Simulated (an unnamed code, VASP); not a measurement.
**Two plane-wave programs on MgO**

```xyz
2
Lattice="0.0000 2.0803 2.0803 2.0803 0.0000 2.0803 2.0803 2.0803 0.0000" Properties=species:S:1:pos:R:3 pbc="T T T"
Mg    0.0000    0.0000    0.0000
O     2.0803    2.0803    2.0803
```

Alike in both runs: functional LDA; k mesh 14 × 14 × 14; occupations gaussian, width 0.02 eV; no spin polarisation.

The unnamed code relaxed the structure, and its values are those at the end. VASP's run is a single point on that final structure, the one shown.

|  | VASP | unnamed code |
| --- | --- | --- |
| version | VASP 6.6.1 | unnamed code |
| potentials or method | VASP PAW LDA potentials, release 64 (Mg, O), cutoff 520 eV | scalar-relativistic, plane waves, PAW |
| valence electrons in the cell | 8 | 16 |

The unnamed code gave:

* gap on the k mesh at the Fermi level (eV): 5.03
* least direct gap on the mesh (eV): 5.03
* pressure (GPa): 0.0

**Question.** Estimate VASP's values.

**Answer.** gap on the k mesh at the Fermi level (eV): 5.02; least direct gap on the mesh (eV): 5.02; pressure (GPa): -1.9.

LDA's correlation is that of Perdew and Zunger in VASP and of Perdew and Wang (1992) in the unnamed code. VASP's potentials hold 8 valence electrons a cell and the unnamed code's 16, so a difference there can come from the potentials and not from the codes.

Time and hardware:

|  | unnamed code | VASP |
| --- | --- | --- |
| wall time | 1.4 s | not given |
| run on | 2 threads | 1 core |
| processor | AMD EPYC 9R45 (Zen 5) | AMD EPYC 9R14 (Zen 4) |
| launch command | `dft run input.yaml --threads 2 --pin off --max-ram 6144MiB --backend cpu --events-out ev --progress --plain --runs-dir out` | `mpirun -np 1 vasp_std > vasp.out` |

Each run was timed once on a host shared with other jobs, which can slow it. The unnamed code's time covers its whole relaxation, of 4 steps. The unnamed code was a development build. These times show the scale of the cost.
